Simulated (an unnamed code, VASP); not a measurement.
## HgTe: VASP beside the unnamed code

```
CELL_PARAMETERS angstrom
0.00000 3.28916 3.28916
3.28916 0.00000 3.28916
3.28916 3.28916 0.00000
ATOMIC_POSITIONS crystal
Hg 0.00000 0.00000 0.00000
Te 0.25000 0.25000 0.25000
```

Alike in both runs: task single point; functional PBE; k mesh 6 × 6 × 6; occupations fermi-dirac, width 0.02 eV; no spin polarisation.

```csv
,VASP,unnamed code
version,VASP 6.6.1,unnamed code
potentials or method,"VASP PAW PBE potentials, release 64 (Hg, Te)","plane waves, PAW"
plane-wave cutoff (eV),520,420
valence electrons in the cell,18,36
```

|  | VASP | unnamed code | unnamed code less VASP |
| --- | --- | --- | --- |
| pressure (GPa) | 1.3 | 1.3 | -0.05 |

The functional is the same, so the differences come from potentials, cutoffs and numerics. VASP's potentials hold 18 valence electrons a cell and the unnamed code's 36, so a difference there can come from the potentials and not from the codes.

Neither program's run includes spin-orbit coupling.
